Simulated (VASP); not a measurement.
Wanted: the native input for a VASP 6.6.1 run.

| Property | Result |
| --- | --- |
| Task | single point |
| Functional | LDA |
| Potentials or basis | VASP PAW LDA potentials, release 64 (Li_sv, F) |
| Cutoff | 750 eV |
| k mesh | 10 × 10 × 10 |
| Occupations | gaussian, width 0.05 eV |
| Spin | no spin polarisation |
| Dipole correction | no |
| Further INCAR settings | ALGO = Normal; EDIFF = 1e-06; NBANDS = 12 |

The structure of LiF lies in POSCAR:

```
LiF
1.0
    0.0000000000      1.9846680647      1.9846680647
    1.9846680647      0.0000000000      1.9846680647
    1.9846680647      1.9846680647      0.0000000000
Li F
1 1
Direct
    0.0000000000      0.0000000000      0.0000000000
    0.5000000000      0.5000000000      0.5000000000
```

These files were run (other wordings do the same):

INCAR

```
SYSTEM = LiF
PREC = Accurate
ENCUT = 750
EDIFF = 1E-6
ISMEAR = 0
SIGMA = 0.05
LREAL = .FALSE.
LASPH = .TRUE.
NELM = 120
ALGO = Normal
ISIF = 2
LWAVE = .FALSE.
LCHARG = .FALSE.
NBANDS = 12
GGA_COMPAT = .FALSE.
```

KPOINTS

```
regular mesh
0
G
  10 10 10
  0 0 0
```

Potentials or basis: VASP PAW LDA potentials, release 64 (Li_sv, F).

Command:

```sh
$ cat potpaw_LDA.64/Li_sv/POTCAR potpaw_LDA.64/F/POTCAR > POTCAR
$ mpirun -np 1 vasp_std > vasp.out
```

Results of the run:

```
Pressure               : -4.1 GPa
Band gap on the k mesh : 9.23 eV
```

Caveat: the cell stands under tension.

Run time: 14 s on 1 thread of Intel(R) Xeon(R) Platinum 8375C CPU @ 2.90GHz (Ice Lake), on a shared host, peak memory 0.14 GiB.
